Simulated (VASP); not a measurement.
# Hf (P6_3/mmc) in VASP: single point with LDA

Aim: the single point of Hf with LDA.

Program: VASP 6.6.1. These are calculated values, not measurements. Logs are shortened: lines on timing, memory, paths and dates and some standing lists are left out, and cuts for length are marked.

**1. The cell of the first run**

Symmetry: P6_3/mmc, No. 194, hexagonal system. The conventional cell has a = 3.121 Å, b = 3.121 Å, c = 4.939 Å, α = 90.00°, β = 90.00°, γ = 120.00°. Within 4.0 Å of Hf (site symmetry -6m2) lie 12 Hf at 3.06 to 3.12 Å.

**2. Single point, LDA**

The input, INCAR:

```
SYSTEM = Hf
PREC     = Accurate       ! precision mode
ENCUT    = 500            ! plane-wave cutoff, eV
EDIFF    = 1E-6           ! SCF threshold, eV
ISMEAR   = 0              ! smearing method
SIGMA    = 0.1            ! smearing width, eV
LREAL    = .False.        ! projectors in reciprocal space
LASPH    = .True.         ! aspherical terms in the spheres
NELM     = 120            ! most SCF steps
ALGO     = Normal         ! electronic algorithm
ISIF     = 2              ! what is computed and relaxed
LWAVE    = .False.        ! write WAVECAR
LCHARG   = .False.        ! write CHGCAR
GGA      = CA             ! functional
NBANDS   = 17             ! bands
GGA_COMPAT= .False.
```

The input, KPOINTS:

```
regular mesh
0
Gamma
  15 15 8
  0 0 0
```

The input, POSCAR:

```
Hf
1.0
    3.1209296480      0.0000000000      0.0000000000
   -1.5604648240      2.7028043586      0.0000000000
    0.0000000000      0.0000000000      4.9386878433
Hf
2
Direct
    0.3333333333      0.6666666667      0.2500000000
    0.6666666667      0.3333333333      0.7500000000
```

Potentials or basis: VASP PAW LDA potentials, release 64 (Hf_pv).

Run with:

```sh
$ cat potpaw_LDA.64/Hf_pv/POTCAR > POTCAR
$ mpirun -np 1 vasp_std > vasp.out
```

OUTCAR:

```text
SYSTEM = Hf
   PREC = Accurate
   ENCUT = 500
   EDIFF = 1E-6
   ISMEAR = 0
   LREAL = .False.
   LASPH = .True.
   NELM = 120
   ISIF = 2
   GGA = CA

 ion  position               nearest neighbor table
   1  0.333  0.667  0.250-   2 3.06   2 3.06   2 3.06   2 3.06   2 3.06   2 3.06
   2  0.667  0.333  0.750-   1 3.06   1 3.06   1 3.06   1 3.06   1 3.06   1 3.06

  LATTYP: Found a hexagonal cell.
 ALAT       =     3.1209296480
 C/A-ratio  =     1.5824412596

  Lattice vectors:

 A1 = (   3.1209296480,   0.0000000000,   0.0000000000)
 A2 = (  -1.5604648240,   2.7028043586,   0.0000000000)
 A3 = (   0.0000000000,   0.0000000000,   4.9386878433)

Analysis of symmetry for initial positions (statically):
=====================================================================
 Subroutine PRICEL returns:
 Original cell was already a primitive cell.

 Routine SETGRP: Setting up the symmetry group for a
 hexagonal supercell.

 Subroutine GETGRP returns: Found 24 space group operations
 (whereof 12 operations were pure point group operations)
 out of a pool of 24 trial point group operations.

The static configuration has the point symmetry D_3d.
 The point group associated with its full space group is D_6h.

Analysis of symmetry for dynamics (positions and initial velocities):
=====================================================================
 Subroutine PRICEL returns:
 Original cell was already a primitive cell.

 Routine SETGRP: Setting up the symmetry group for a
 hexagonal supercell.

 Subroutine GETGRP returns: Found 24 space group operations
 (whereof 12 operations were pure point group operations)
 out of a pool of 24 trial point group operations.

The dynamic configuration has the point symmetry D_3d.
 The point group associated with its full space group is D_6h.

 Subroutine INISYM returns: Found 24 space group operations
 (whereof 12 operations are pure point group operations),
 and found     1 'primitive' translations

----------------------------------------------------------------------------------------

                                     Primitive cell

  volume of cell :      41.6591

  direct lattice vectors                    reciprocal lattice vectors
     3.120929648  0.000000000  0.000000000     0.320417348  0.184993042  0.000000000
    -1.560464824  2.702804359  0.000000000     0.000000000  0.369986084  0.000000000
     0.000000000  0.000000000  4.938687843     0.000000000  0.000000000  0.202482933

  length of vectors
     3.120929648  3.120929648  4.938687843     0.369986084  0.369986084  0.202482933

  position of ions in fractional coordinates (direct lattice)
     0.333333333  0.666666667  0.250000000
     0.666666667  0.333333333  0.750000000

  ion indices of the primitive-cell ions
   primitive index   ion index
                 1           1
                 2           2

----------------------------------------------------------------------------------------

 KPOINTS: regular mesh

Automatic generation of k-mesh.
 Grid dimensions read from file:
 generate k-points for:   15   15    8

 Generating k-lattice:

  Cartesian coordinates                     Fractional coordinates (reciprocal lattice)
     0.021361157  0.012332869  0.000000000     0.066666667  0.000000000  0.000000000
     0.000000000  0.024665739  0.000000000     0.000000000  0.066666667  0.000000000
     0.000000000  0.000000000  0.025310367     0.000000000  0.000000000  0.125000000

  Length of vectors
     0.024665739  0.024665739  0.025310367

  Shift w.r.t. Gamma in fractional coordinates (k-lattice)
     0.000000000  0.000000000  0.000000000

 Subroutine IBZKPT returns following result:
 ===========================================

 Found    135 irreducible k-points:

 Following reciprocal coordinates:
            Coordinates               Weight
  0.000000  0.000000  0.000000      1.000000
  0.066667 -0.000000  0.000000      6.000000
  0.133333  0.000000  0.000000      6.000000
  0.200000 -0.000000  0.000000      6.000000
  0.266667  0.000000  0.000000      6.000000
  0.333333  0.000000  0.000000      6.000000
[... 16 lines left out ...]
  0.333333  0.200000  0.000000     12.000000
  0.400000  0.200000  0.000000      6.000000
 [... further k-points ...]
   k-points           NKPTS =    135   k-points in BZ     NKDIM =    135   number of bands    NBANDS=     17
   number of dos      NEDOS =    301   number of ions     NIONS =      2
   total plane-waves  NPLWV =  20736
   dimension x,y,z NGX =    24 NGY =   24 NGZ =   36
   dimension x,y,z NGXF=    48 NGYF=   48 NGZF=   72
   ions per type =               2
   NGX,Y,Z   is equivalent  to a cutoff of  12.78, 12.78, 12.12 a.u.
   NGXF,Y,Z  is equivalent  to a cutoff of  25.57, 25.57, 24.24 a.u.
 SYSTEM =  Hf
   PREC   = accura    normal or accurate (medium, high low for compatibility)
   ISTART =      0    job   : 0-new  1-cont  2-samecut
   ICHARG =      2    charge: 1-file 2-atom 10-const
   ISPIN  =      1    spin polarized calculation?
   LNONCOLLINEAR =      F non collinear calculations
   LSORBIT =      F    spin-orbit coupling
   LASPH  =      T    aspherical Exc in radial PAW
   ENCUT  =  500.0 eV  36.75 Ry    6.06 a.u.   5.69  5.69  9.00*2*pi/ulx,y,z
   NELM   =    120;   NELMIN=  2; NELMDL= -5     # of ELM steps
   EDIFF  = 0.1E-05   stopping-criterion for ELM
   LREAL  =      F    real-space projection
   EDIFFG = 0.1E-04   stopping-criterion for IOM
   NSW    =      0    number of steps for IOM
   IBRION =     -1    ionic relax: 0-MD 1-quasi-New 2-CG
   NFREE  =      0    steps in history (QN), initial steepest desc. (CG)
   ISIF   =      2    stress and relaxation
   ISYM   =      2    0-nonsym 1-usesym 2-fastsym
   POTIM  = 0.5000    time-step for ionic-motion
   TEBEG  =    0.0;   TEEND  =   0.0 temperature during run
   PSTRESS=    0.0 pullay stress
   NELECT =      20.0000    total number of electrons
   NUPDOWN=      -1.0000    fix difference up-down
   EMIN   =  10.00;   EMAX   =-10.00  energy-range for DOS
   EFERMI =   0.00;   METHOD = LEGACY
   ISMEAR =     0;   SIGMA  =   0.10  broadening in eV -4-tet -1-fermi 0-gaus
   EFERMI_NEDOS =   21; number of points for ismear=-14 and -15
   IALGO  =     38    algorithm
   IMIX   =      4    mixing-type and parameters
     AMIX     =   0.40;   BMIX     =  1.00
     AMIX_MAG =   1.60;   BMIX_MAG =  1.00
  volume/ion in A,a.u.               =      20.83       140.56
  Fermi-wavevector in a.u.,A,eV,Ry     =   1.281882  2.422406 22.357391  1.643222
  Thomas-Fermi vector in A             =   2.414226
   LORBIT       =      0    0 simple, 1 ext, 2 COOP (PROOUT), +10 PAW based schemes
   GGA     = CA    functional components
   LHFCALC =     F    Hartree Fock is set to
   AEXX    =    0.0000 exact exchange contribution
   IVDW    =     0    specifies the selected vdW correction
   LEPSILON=     F    determine dielectric tensor
   LRPA    =     F    only Hartree local field effects (RPA)
 non-spin polarized calculation
 Gauss-broadening in eV      SIGMA  =   0.10
  energy-cutoff  :      500.00
  volume of cell :       41.66
 maximum number of plane-waves:      1087
 NGX is ok and might be reduce to    24
   NGX = 11   NGY = 11   NGZ = 19

 number of electron      19.9999997 magnetization

 Free energy of the ion-electron system (eV)
  ---------------------------------------------------
  ext. energy  EPLUGINS =         0.00000000
  ---------------------------------------------------
  free energy    TOTEN  =       -21.39369174 eV

  energy without entropy =      -21.38594541  energy(sigma->0) =      -21.38981858

 E-fermi :   5.3205     XC(G=0): -11.7999

 val. band max:        5.3155482638   @ k =   0.0000   0.0000   0.3750
 cond. band min:       5.3452334188   @ k =   0.0667  -0.0000   0.2500
 fundamental gap:      0.0296851550
 Fermi energy:         5.3204693656

 k-point     1 :       0.0000    0.0000    0.0000
  band No.  band energies     occupation
      1     -25.6082      2.00000
      2     -24.6491      2.00000
      3     -24.6491      2.00000
      4     -24.4877      2.00000
      5     -24.4860      2.00000
      6     -24.4860      2.00000
[... 9 lines left out ...]
     16       7.9963      0.00000
     17      10.9410      0.00000

 k-point     2 :       0.0667   -0.0000    0.0000
  band No.  band energies     occupation
      1     -25.5933      2.00000
      2     -24.6815      2.00000
      3     -24.6600      2.00000
      4     -24.5204      2.00000
      5     -24.4945      2.00000
      6     -24.4902      2.00000
[... 9 lines left out ...]
     16       7.8538      0.00000
     17      11.0609      0.00000

 k-point     3 :       0.1333    0.0000    0.0000
  band No.  band energies     occupation
      1     -25.5500      2.00000
      2     -24.7733      2.00000
      3     -24.6899      2.00000
      4     -24.6158      2.00000
      5     -24.5149      2.00000
      6     -24.5026      2.00000
[... 9 lines left out ...]
     16       7.8434      0.00000
     17      11.3385      0.00000

 k-point     4 :       0.2000   -0.0000    0.0000
  band No.  band energies     occupation
      1     -25.4819      2.00000
      2     -24.9083      2.00000
      3     -24.7511      2.00000
      4     -24.7325      2.00000
      5     -24.5492      2.00000
      6     -24.5222      2.00000
[... 9 lines left out ...]
     16       8.4692      0.00000
     17      11.6412      0.00000

 k-point     5 :       0.2667    0.0000    0.0000
  band No.  band energies     occupation
      1     -25.3954      2.00000
      2     -25.0629      2.00000
      3     -24.8997      2.00000
      4     -24.7795      2.00000
      5     -24.5967      2.00000
      6     -24.5460      2.00000
[... 9 lines left out ...]
     16       9.2904      0.00000
     17      11.8914      0.00000

 k-point     6 :       0.3333    0.0000    0.0000
  band No.  band energies     occupation
      1     -25.2993      2.00000
      2     -25.2096      2.00000
      3     -25.0360      2.00000
      4     -24.8230      2.00000
      5     -24.6553      2.00000
      6     -24.5697      2.00000
[... 9 lines left out ...]
     16      10.2344      0.00000
     17      12.0650      0.00000

 k-point     7 :       0.4000   -0.0000    0.0000
  band No.  band energies     occupation
      1     -25.3232      2.00000
      2     -25.2073      2.00000
      3     -25.1390      2.00000
      4     -24.8562      2.00000
      5     -24.7178      2.00000
      6     -24.5886      2.00000
[... 9 lines left out ...]
     16      11.1874      0.00000
     17      12.1677      0.00000

 k-point     8 :       0.4667   -0.0000    0.0000
  band No.  band energies     occupation
      1     -25.3849      2.00000
      2     -25.1942      2.00000
      3     -25.1438      2.00000
      4     -24.8742      2.00000
      5     -24.7651      2.00000
      6     -24.5992      2.00000
[... 9 lines left out ...]
     16      12.1842      0.00000
     17      12.2140      0.00000
[... 203 lines left out ...]
      1     -25.2943      2.00000
      2     -25.1751      2.00000
      3     -25.1340      2.00000
      4     -24.9043      2.00000
      5     -24.7408      2.00000
      6     -24.6669      2.00000
[... 9 lines left out ...]
     16      11.8367      0.00000
     17      12.1207      0.00000

 k-point    20 :       0.4000    0.1333    0.0000
  band No.  band energies     occupation
      1     -25.3499      2.00000
      2     -25.1640      2.00000
      3     -25.1097      2.00000
      4     -24.9385      2.00000
      5     -24.7913      2.00000
      6     -24.6815      2.00000
[... 9 lines left out ...]
     16      11.8598      0.00000
     17      12.8206      0.00000

 k-point    21 :       0.2000    0.2000    0.0000
  band No.  band energies     occupation
      1     -25.2742      2.00000
      2     -25.1303      2.00000
      3     -25.1052      2.00000
      4     -24.8273      2.00000
      5     -24.6712      2.00000
      6     -24.6682      2.00000
[... 9 lines left out ...]
     16      11.0726      0.00000
     17      11.6708      0.00000

 k-point    22 :       0.2667    0.2000    0.0000
  band No.  band energies     occupation
      1     -25.2281      2.00000
      2     -25.1826      2.00000
      3     -25.1375      2.00000
      4     -24.9017      2.00000
      5     -24.7348      2.00000
      6     -24.7226      2.00000
[... 9 lines left out ...]
     16      11.6480      0.00000
     17      12.0909      0.00000

 k-point    23 :       0.3333    0.2000    0.0000
  band No.  band energies     occupation
      1     -25.2942      2.00000
      2     -25.1388      2.00000
      3     -25.0991      2.00000
      4     -24.9741      2.00000
      5     -24.7994      2.00000
      6     -24.7572      2.00000
[... 9 lines left out ...]
     16      11.6288      0.00000
     17      12.7098      0.00000

 k-point    24 :       0.4000    0.2000    0.0000
  band No.  band energies     occupation
      1     -25.3172      2.00000
      2     -25.1306      2.00000
      3     -25.0584      2.00000
      4     -25.0090      2.00000
      5     -24.8333      2.00000
      6     -24.7691      2.00000
[... 9 lines left out ...]
     16      11.6211      0.00000
     17      12.2488      0.00000

 [... further k-points ...]
[... 5 lines left out ...]
  --------------------------------------------------------------------------------------
  -------------------------------------------------------------------------------------
  Total        0.0214158      0.0214158      0.0161458     -0.0000000     -0.0000000     -0.0000000
  in kB        0.8236331      0.8236331      0.6209562     -0.0000000     -0.0000000     -0.0000000
  external PRESSURE =       0.7560742 kB  Pullay stress =       0.0000000 kB

 VOLUME and BASIS-vectors are now :
 -----------------------------------------------------------------------------
  energy-cutoff  :      500.00
  volume of cell :       41.66
      direct lattice vectors                 reciprocal lattice vectors
     3.120929648  0.000000000  0.000000000     0.320417348  0.184993042  0.000000000
    -1.560464824  2.702804359  0.000000000     0.000000000  0.369986084  0.000000000
     0.000000000  0.000000000  4.938687843     0.000000000  0.000000000  0.202482933

 POSITION                                       TOTAL-FORCE (eV/Angst)
 -----------------------------------------------------------------------------------
     -0.00000      1.80187      1.23467        -0.000000      0.000000      0.000000
      1.56046      0.90093      3.70402         0.000000     -0.000000      0.000000
 -----------------------------------------------------------------------------------
    total drift:                               -0.000000      0.000000     -0.000000

  FREE ENERGIE OF THE ION-ELECTRON SYSTEM (eV)
  ---------------------------------------------------
  free  energy   TOTEN  =       -21.3936917402 eV

  energy  without entropy=      -21.3859454113  energy(sigma->0) =      -21.38981858
```

It took 52 s on 1 thread of Intel Xeon (Emerald Rapids), shared host; peak memory 0.19 GiB.

What came out:

```yaml
Free_energy: -21.3937 eV
Pressure: 0.1 GPa
Band_gap_on_the_k_mesh: zero (bands 10 and 11 overlap by 1.54 eV)
```

Caveat: spin-orbit coupling is left out, which moves the levels of the heavy elements.

The gap in the log of VASP goes by the Fermi energy; the results here count the filled bands.